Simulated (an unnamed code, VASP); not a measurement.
Two plane-wave programs on LaY3N4

The input POSCAR:

```
LaY3N4
1.0
    4.0465295269      0.0000000000      0.0000000000
   -2.0232647635      3.5043973675      0.0000000000
    0.0000000000      0.0000000000     10.3672487984
Y La N
3 1 4
Direct
    0.3333333333      0.6666666667     -0.0062098654
    0.3333333333      0.6666666667      0.4661072733
    0.6666666667      0.3333333333      0.2279144643
    0.6666666667      0.3333333333      0.7248399402
    0.3333333333      0.6666666667      0.2142246223
    0.3333333333      0.6666666667      0.6914540041
    0.6666666667      0.3333333333      0.4513656129
    0.6666666667      0.3333333333      0.9803039481
```

Contents of INCAR.step1:

```
SYSTEM = LaY3N4
PREC     = Accurate       ! precision mode
ENCUT    = 520            ! plane-wave cutoff, eV
ISMEAR   = 0              ! smearing method
SIGMA    = 0.01           ! smearing width, eV
LREAL    = .FALSE.        ! projectors in reciprocal space
LASPH    = .TRUE.         ! aspherical terms in the spheres
NELM     = 100            ! most SCF steps
NBANDS   = 42             ! bands
GGA      = PE             ! functional
ALGO     = Normal         ! electronic algorithm
EDIFF    = 1E-4           ! SCF threshold, eV
LWAVE    = .TRUE.         ! write WAVECAR
LCHARG   = .FALSE.        ! write CHGCAR
```

INCAR.step2

```
SYSTEM = LaY3N4
PREC     = Accurate       ! precision mode
ENCUT    = 520            ! plane-wave cutoff, eV
EDIFF    = 1E-6           ! SCF threshold, eV
ISMEAR   = 0              ! smearing method
SIGMA    = 0.01           ! smearing width, eV
LREAL    = .FALSE.        ! projectors in reciprocal space
LASPH    = .TRUE.         ! aspherical terms in the spheres
NELM     = 100            ! most SCF steps
ALGO     = Normal         ! electronic algorithm
ISIF     = 2              ! what is computed and relaxed
LWAVE    = .FALSE.        ! write WAVECAR
LCHARG   = .FALSE.        ! write CHGCAR
METAGGA  = R2SCAN         ! meta-GGA
LMIXTAU  = .TRUE.       
NBANDS   = 42             ! bands
ISTART   = 1
```

File KPOINTS:

```
Automatic mesh
0
G
  12 12 4
  0 0 0
```

Input for the unnamed code:

```yaml
crystal:
  lattice:
    - [4.0465295269, 0.0, 0.0]
    - [-2.0232647635, 3.5043973675, 0.0]
    - [0.0, 0.0, 10.3672487984]
  atoms:
    - { symbol: "Y", position: [0.3333333333, 0.6666666667, -0.0062098654] }
    - { symbol: "Y", position: [0.3333333333, 0.6666666667, 0.4661072733] }
    - { symbol: "Y", position: [0.6666666667, 0.3333333333, 0.2279144643] }
    - { symbol: La, position: [0.6666666667, 0.3333333333, 0.7248399402] }
    - { symbol: "N", position: [0.3333333333, 0.6666666667, 0.2142246223] }
    - { symbol: "N", position: [0.3333333333, 0.6666666667, 0.6914540041] }
    - { symbol: "N", position: [0.6666666667, 0.3333333333, 0.4513656129] }
    - { symbol: "N", position: [0.6666666667, 0.3333333333, 0.9803039481] }
kpoints:
  mp_grid: { grid: [12, 12, 4] }
  band_path:
    path:
      - [0.0, 0.0, 0.0]
      - [0.5, 0.0, 0.0]
      - [0.3333333333, 0.3333333333, 0.0]
      - [0.0, 0.0, 0.5]
      - [0.5, 0.0, 0.5]
      - [0.3333333333, 0.3333333333, 0.5]
      - [0.3333333333, 0.3333333333, 0.35]
    npoints: 1
hamiltonian:
  xc: r2scan
scf:
  occupations: { method: fixed }
  n_extra_bands: 6
output:
  forces: true
  stress: true
  eigenvalues: true
```

Alike in both runs: task single point; functional r2SCAN; k mesh 12 × 12 × 4; no spin polarisation.

|  | VASP | unnamed code |
| --- | --- | --- |
| version | VASP 6.6.1 | unnamed code |
| potentials or method | VASP PAW PBE potentials, release 64 (Y_sv, La, N) | plane waves, PAW |
| plane-wave cutoff (eV) | 520 | 500 |
| occupations | gaussian, width 0.01 eV | fixed |
| valence electrons in the cell | 64 | 64 |

The unnamed code gave:

| Property | Result |
| --- | --- |
| gap on the k mesh at the Fermi level (eV) | 1.86 |
| pressure (GPa) | 0.0 |
| rms of the force components (eV/Å) | 0.001 |

Question: Estimate VASP's values.

Answer: gap on the k mesh at the Fermi level (eV): 1.88; pressure (GPa): -0.1; rms of the force components (eV/Å): 0.009.

VASP's potentials were made for PBE, not for r2SCAN. Atom by atom the forces differ by 0.009 eV/Å (rms over components).

Neither program's run includes spin-orbit coupling.

Time and hardware:

- unnamed code: 5.9 s of wall time on 4 threads of an AMD EPYC 9R45 (Zen 5), started by `dft run input.yaml --threads 4 --pin off --max-ram 6451MiB --backend cpu --events-out ev --progress --plain --runs-dir out`.

Each time is that of a single run on a shared host, so it is rough. A run may also have computed things that aren't shown. The unnamed code was a development build. These times show the scale of the cost.
